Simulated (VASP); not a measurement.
# Lu3Au (Fm-3m) in VASP: relaxation of cell and atoms with PBE

Aim: the relaxation of cell and atoms of Lu3Au with PBE.

Everything below comes from runs of VASP 6.6.1. Logs are shortened: lines on timing, memory, paths and dates and some standing lists are left out, and cuts for length are marked.

**1. The cell of the first run**

It takes space group Fm-3m (No. 225, cubic). The conventional cell has a = 7.409 Å, b = 7.409 Å, c = 7.409 Å, α = 90.00°, β = 90.00°, γ = 90.00°. Within 4.2 Å of Lu (site symmetry -43m) lie 10 Lu at 3.21 to 3.70 Å and 4 Au at 3.21 Å. Within 4.2 Å of Lu (site symmetry m-3m) lie 8 Lu at 3.21 Å and 6 Au at 3.70 Å. Au (site symmetry m-3m) has 14 Lu at 3.21 to 3.70 Å within 4.2 Å.

The cell was generated, and may not be a known phase.

**2. Relaxation of cell and atoms, PBE**

The input, INCAR:

```
PREC = Accurate
ENCUT = 600
EDIFF = 1E-7
ISMEAR = 0
SIGMA = 0.1
LREAL = F
LASPH = T
NELM = 120
ALGO = Normal
ISIF = 3
LWAVE = F
LCHARG = F
GGA = PE
IBRION = 2
NSW = 100
EDIFFG = -0.01
GGA_COMPAT = F
NELMIN = 4
```

The input, KPOINTS:

```
regular mesh
0
Gamma
  12 12 12
```

The input, POSCAR:

```
Lu3Au
1.0
    0.0000000000      3.7045423200      3.7045423200
    3.7045423200      0.0000000000      3.7045423200
    3.7045423200      3.7045423200      0.0000000000
Lu Au
3 1
Direct
    0.2500000000      0.2500000000      0.2500000000
    0.7500000000      0.7500000000      0.7500000000
    0.5000000000      0.5000000000      0.5000000000
    0.0000000000      0.0000000000      0.0000000000
```

Potentials or basis: VASP PAW PBE potentials, release 64 (Lu, Au).

Launch:

```
$ cat potpaw_PBE.64/Lu/POTCAR potpaw_PBE.64/Au/POTCAR > POTCAR
$ mpirun -np 1 vasp_std > vasp.out
```

OUTCAR:

```text
PREC = Accurate
   ENCUT = 600
   EDIFF = 1E-7
   ISMEAR = 0
   LREAL = F
   LASPH = T
   NELM = 120
   ISIF = 3
   GGA = PE
   IBRION = 2
   NSW = 100
   EDIFFG = -0.01
   NELMIN = 4

 ion  position               nearest neighbor table
   1  0.250  0.250  0.250-   4 3.21   4 3.21   4 3.21   3 3.21   4 3.21   3 3.21   3 3.21   3 3.21
                             2 3.70   2 3.70   2 3.70   2 3.70   2 3.70   2 3.70
   2  0.750  0.750  0.750-   3 3.21   3 3.21   3 3.21   3 3.21   4 3.21   4 3.21   4 3.21   4 3.21
                             1 3.70   1 3.70   1 3.70   1 3.70   1 3.70   1 3.70
   3  0.500  0.500  0.500-   1 3.21   1 3.21   1 3.21   1 3.21   2 3.21   2 3.21   2 3.21   2 3.21
                             4 3.70   4 3.70   4 3.70   4 3.70   4 3.70   4 3.70
   4  0.000  0.000  0.000-   2 3.21   2 3.21   2 3.21   1 3.21   2 3.21   1 3.21   1 3.21   1 3.21
                             3 3.70   3 3.70   3 3.70   3 3.70   3 3.70   3 3.70

  LATTYP: Found a face centered cubic cell.
 ALAT       =     7.4090846400

  Lattice vectors:

 A1 = (   0.0000000000,   3.7045423200,   3.7045423200)
 A2 = (   3.7045423200,   0.0000000000,   3.7045423200)
 A3 = (   3.7045423200,   3.7045423200,   0.0000000000)

Analysis of symmetry for initial positions (statically):
=====================================================================
 Subroutine PRICEL returns:
 Original cell was already a primitive cell.

 Routine SETGRP: Setting up the symmetry group for a
 face centered cubic supercell.

 Subroutine GETGRP returns: Found 48 space group operations
 (whereof 48 operations were pure point group operations)
 out of a pool of 48 trial point group operations.

The static configuration has the point symmetry O_h .

Analysis of symmetry for dynamics (positions and initial velocities):
=====================================================================
 Subroutine PRICEL returns:
 Original cell was already a primitive cell.

 Routine SETGRP: Setting up the symmetry group for a
 face centered cubic supercell.

 Subroutine GETGRP returns: Found 48 space group operations
 (whereof 48 operations were pure point group operations)
 out of a pool of 48 trial point group operations.

The dynamic configuration has the point symmetry O_h .

 Subroutine INISYM returns: Found 48 space group operations
 (whereof 48 operations are pure point group operations),
 and found     1 'primitive' translations

----------------------------------------------------------------------------------------

                                     Primitive cell

  volume of cell :     101.6796

  direct lattice vectors                    reciprocal lattice vectors
     0.000000000  3.704542320  3.704542320    -0.134969439  0.134969439  0.134969439
     3.704542320  0.000000000  3.704542320     0.134969439 -0.134969439  0.134969439
     3.704542320  3.704542320  0.000000000     0.134969439  0.134969439 -0.134969439

  length of vectors
     5.239013991  5.239013991  5.239013991     0.233773926  0.233773926  0.233773926

  position of ions in fractional coordinates (direct lattice)
     0.250000000  0.250000000  0.250000000
     0.750000000  0.750000000  0.750000000
     0.500000000  0.500000000  0.500000000
     0.000000000  0.000000000  0.000000000

  ion indices of the primitive-cell ions
   primitive index   ion index
                 1           1
                 2           2
                 3           3
                 4           4

----------------------------------------------------------------------------------------

 KPOINTS: regular mesh

Automatic generation of k-mesh.
 Grid dimensions read from file:
 generate k-points for:   12   12   12

 Generating k-lattice:

  Cartesian coordinates                     Fractional coordinates (reciprocal lattice)
    -0.011247453  0.011247453  0.011247453     0.083333333  0.000000000  0.000000000
     0.011247453 -0.011247453  0.011247453     0.000000000  0.083333333  0.000000000
     0.011247453  0.011247453 -0.011247453     0.000000000  0.000000000  0.083333333

  Length of vectors
     0.019481161  0.019481161  0.019481161

  Shift w.r.t. Gamma in fractional coordinates (k-lattice)
     0.000000000  0.000000000  0.000000000

 Subroutine IBZKPT returns following result:
 ===========================================

 Found     72 irreducible k-points:

 Following reciprocal coordinates:
            Coordinates               Weight
  0.000000  0.000000  0.000000      1.000000
  0.083333  0.000000  0.000000      8.000000
  0.166667  0.000000  0.000000      8.000000
  0.250000  0.000000  0.000000      8.000000
  0.333333  0.000000  0.000000      8.000000
  0.416667  0.000000  0.000000      8.000000
[... 16 lines left out ...]
  0.500000  0.166667  0.000000     24.000000
 -0.416667  0.166667  0.000000     24.000000
 [... further k-points ...]
   k-points           NKPTS =     72   k-points in BZ     NKDIM =     72   number of bands    NBANDS=     51
   number of dos      NEDOS =    301   number of ions     NIONS =      4
   total plane-waves  NPLWV =  74088
   dimension x,y,z NGX =    42 NGY =   42 NGZ =   42
   dimension x,y,z NGXF=    84 NGYF=   84 NGZF=   84
   ions per type =               3   1
   NGX,Y,Z   is equivalent  to a cutoff of  13.33, 13.33, 13.33 a.u.
   NGXF,Y,Z  is equivalent  to a cutoff of  26.66, 26.66, 26.66 a.u.
 SYSTEM =  unknown system
   PREC   = accura    normal or accurate (medium, high low for compatibility)
   ISTART =      0    job   : 0-new  1-cont  2-samecut
   ICHARG =      2    charge: 1-file 2-atom 10-const
   ISPIN  =      1    spin polarized calculation?
   LNONCOLLINEAR =      F non collinear calculations
   LSORBIT =      F    spin-orbit coupling
   LASPH  =      T    aspherical Exc in radial PAW
   ENCUT  =  600.0 eV  44.10 Ry    6.64 a.u.  10.46 10.46 10.46*2*pi/ulx,y,z
   NELM   =    120;   NELMIN=  4; NELMDL= -5     # of ELM steps
   EDIFF  = 0.1E-06   stopping-criterion for ELM
   LREAL  =      F    real-space projection
   EDIFFG = -.1E-01   stopping-criterion for IOM
   NSW    =    100    number of steps for IOM
   IBRION =      2    ionic relax: 0-MD 1-quasi-New 2-CG
   NFREE  =      1    steps in history (QN), initial steepest desc. (CG)
   ISIF   =      3    stress and relaxation
   ISYM   =      2    0-nonsym 1-usesym 2-fastsym
   POTIM  = 0.5000    time-step for ionic-motion
   TEBEG  =    0.0;   TEEND  =   0.0 temperature during run
   PSTRESS=    0.0 pullay stress
   NELECT =      86.0000    total number of electrons
   NUPDOWN=      -1.0000    fix difference up-down
   EMIN   =  10.00;   EMAX   =-10.00  energy-range for DOS
   EFERMI =   0.00;   METHOD = LEGACY
   ISMEAR =     0;   SIGMA  =   0.10  broadening in eV -4-tet -1-fermi 0-gaus
   EFERMI_NEDOS =   21; number of points for ismear=-14 and -15
   IALGO  =     38    algorithm
   IMIX   =      4    mixing-type and parameters
     AMIX     =   0.40;   BMIX     =  1.00
     AMIX_MAG =   1.60;   BMIX_MAG =  1.00
  volume/ion in A,a.u.               =      25.42       171.54
  Fermi-wavevector in a.u.,A,eV,Ry     =   1.548210  2.925692 32.612525  2.396953
  Thomas-Fermi vector in A             =   2.653193
   LORBIT       =      0    0 simple, 1 ext, 2 COOP (PROOUT), +10 PAW based schemes
   GGA     = PE    functional components
   LHFCALC =     F    Hartree Fock is set to
   AEXX    =    0.0000 exact exchange contribution
   IVDW    =     0    specifies the selected vdW correction
   LEPSILON=     F    determine dielectric tensor
   LRPA    =     F    only Hartree local field effects (RPA)
 conjugate gradient relaxation of ions
 non-spin polarized calculation
 Gauss-broadening in eV      SIGMA  =   0.10
  energy-cutoff  :      600.00
  volume of cell :      101.68
 maximum number of plane-waves:      3426
 NGX is ok and might be reduce to    42

--------------------------------------- Ionic step        1  -------------------------------------------

 number of electron      85.9999987 magnetization

 Free energy of the ion-electron system (eV)
  ---------------------------------------------------
  ext. energy  EPLUGINS =         0.00000000
  ---------------------------------------------------
  free energy    TOTEN  =       -17.38019307 eV

  energy without entropy =      -17.36012855  energy(sigma->0) =      -17.37016081

------------------------ aborting loop because EDIFF is reached ----------------------------------------

  FORCE on cell =-STRESS in cart. coord.  units (eV):
  Direction    XX          YY          ZZ          XY          YZ          ZX
  --------------------------------------------------------------------------------------
  -------------------------------------------------------------------------------------
  Total       -0.8687081     -0.8687081     -0.8687081     -0.0000000      0.0000000     -0.0000000
  in kB      -13.6883399    -13.6883399    -13.6883399     -0.0000000      0.0000000     -0.0000000
  external PRESSURE =     -13.6883399 kB  Pullay stress =       0.0000000 kB

 VOLUME and BASIS-vectors are now :
 -----------------------------------------------------------------------------
  energy-cutoff  :      600.00
  volume of cell :      101.68
      direct lattice vectors                 reciprocal lattice vectors
     0.000000000  3.704542320  3.704542320    -0.134969439  0.134969439  0.134969439
     3.704542320  0.000000000  3.704542320     0.134969439 -0.134969439  0.134969439
     3.704542320  3.704542320  0.000000000     0.134969439  0.134969439 -0.134969439

 POSITION                                       TOTAL-FORCE (eV/Angst)
 -----------------------------------------------------------------------------------
      1.85227      1.85227      1.85227         0.000000     -0.000000      0.000000
      5.55681      5.55681      5.55681        -0.000000     -0.000000     -0.000000
      3.70454      3.70454      3.70454         0.000000      0.000000      0.000000
      0.00000      0.00000      0.00000         0.000000      0.000000      0.000000
 -----------------------------------------------------------------------------------
    total drift:                               -0.000000     -0.000000      0.000000

  FREE ENERGIE OF THE ION-ELECTRON SYSTEM (eV)
  ---------------------------------------------------
  free  energy   TOTEN  =       -17.3801930742 eV

  energy  without entropy=      -17.3601285453  energy(sigma->0) =      -17.37016081

--------------------------------------- Ionic step        2  -------------------------------------------

 number of electron      86.0000008 magnetization

 E-fermi :   3.9891     XC(G=0): -11.3159

 val. band max:        3.9887617330   @ k =   0.3333   0.2500   0.0833
 cond. band min:       4.0116399557   @ k =  -0.3333   0.2500   0.0000
 fundamental gap:      0.0228782227
 Fermi energy:         3.9890922063

 k-point     1 :       0.0000    0.0000    0.0000
  band No.  band energies     occupation
      1     -52.6236      2.00000
      2     -52.4994      2.00000
      3     -52.4963      2.00000
      4     -23.4376      2.00000
      5     -23.4376      2.00000
      6     -23.4376      2.00000
[... 1309 lines left out ...]
 POSITION                                       TOTAL-FORCE (eV/Angst)
 -----------------------------------------------------------------------------------
      1.83286      1.83286      1.83286         0.000000      0.000000      0.000000
      5.49859      5.49859      5.49859        -0.000000     -0.000000     -0.000000
      3.66573      3.66573      3.66573        -0.000000     -0.000000     -0.000000
      0.00000      0.00000      0.00000        -0.000000     -0.000000     -0.000000
 -----------------------------------------------------------------------------------
    total drift:                               -0.000000     -0.000000      0.000000

  FREE ENERGIE OF THE ION-ELECTRON SYSTEM (eV)
  ---------------------------------------------------
  free  energy   TOTEN  =       -17.3898834019 eV

  energy  without entropy=      -17.3687920722  energy(sigma->0) =      -17.37933774

--------------------------------------- Ionic step        3  -------------------------------------------

 number of electron      86.0000002 magnetization

 Free energy of the ion-electron system (eV)
  ---------------------------------------------------
  ext. energy  EPLUGINS =         0.00000000
  ---------------------------------------------------
  free energy    TOTEN  =       -17.39084855 eV

  energy without entropy =      -17.36999283  energy(sigma->0) =      -17.38042069

 E-fermi :   3.9537     XC(G=0): -11.2846

 val. band max:        3.9508391404   @ k =   0.3333   0.2500   0.0833
 cond. band min:       3.9759072912   @ k =   0.5000   0.4167   0.0833
 fundamental gap:      0.0250681508
 Fermi energy:         3.9536869035

 k-point     1 :       0.0000    0.0000    0.0000
  band No.  band energies     occupation
      1     -52.6711      2.00000
      2     -52.5524      2.00000
      3     -52.5490      2.00000
      4     -23.4818      2.00000
      5     -23.4818      2.00000
      6     -23.4818      2.00000
[... 1309 lines left out ...]
 POSITION                                       TOTAL-FORCE (eV/Angst)
 -----------------------------------------------------------------------------------
      1.83657      1.83657      1.83657        -0.000000     -0.000000     -0.000000
      5.50971      5.50971      5.50971         0.000000      0.000000      0.000000
      3.67314      3.67314      3.67314         0.000000      0.000000      0.000000
      0.00000      0.00000      0.00000         0.000000      0.000000      0.000000
 -----------------------------------------------------------------------------------
    total drift:                               -0.000000     -0.000000      0.000000

  FREE ENERGIE OF THE ION-ELECTRON SYSTEM (eV)
  ---------------------------------------------------
  free  energy   TOTEN  =       -17.3908485528 eV

  energy  without entropy=      -17.3699928281  energy(sigma->0) =      -17.38042069

 reached required accuracy - stopping structural energy minimisation
```

It took 40 min on 1 thread of Oxide Virtual Turin-like, shared host; peak memory 0.5 GiB.

What came out:

```yaml
Free_energy: -17.3908 eV
Relaxed_volume: 24.78 Å³/atom
Relaxed_cell: a = 5.195 Å, b = 5.195 Å, c = 5.195 Å, α = 60.00°, β = 60.00°, γ = 60.00°
Space_group_after_relaxing_to_0.1_Å: Fm-3m (No. 225)
Energy_gained_by_relaxing: 2.7 meV/atom
Ionic_steps: 3
Pressure_after_relaxing: 0.1 GPa
Band_gap_on_the_k_mesh: zero (bands 43 and 44 overlap by 0.49 eV)
```

The path:
| step | energy change (eV) | largest force (eV/Å) | pressure (GPa) | volume (Å³) |
| --- | --- | --- | --- | --- |
| 1 | 0.0000 | 0.0000 | -1.37 | 101.68 |
| 2 | -0.0097 | 0.0000 | 0.23 | 98.52 |
| 3 | -0.0107 | 0.0000 | 0.06 | 99.12 |

Final structure:
```cif
data_structure
_symmetry_space_group_name_H-M 'P 1'
_symmetry_Int_Tables_number 1
_cell_length_a 5.1946
_cell_length_b 5.1946
_cell_length_c 5.1946
_cell_angle_alpha 60.000
_cell_angle_beta 60.000
_cell_angle_gamma 60.000
_cell_volume 99.12
loop_
_atom_site_label
_atom_site_type_symbol
_atom_site_fract_x
_atom_site_fract_y
_atom_site_fract_z
_atom_site_occupancy
Lu1 Lu 0.25000 0.25000 0.25000 1
Lu2 Lu 0.75000 0.75000 0.75000 1
Lu3 Lu 0.50000 0.50000 0.50000 1
Au1 Au 0.00000 0.00000 0.00000 1
```

Caveat: spin-orbit coupling is left out, which moves the levels of the heavy elements.

The gap in the log of VASP goes by the Fermi energy; the results here count the filled bands.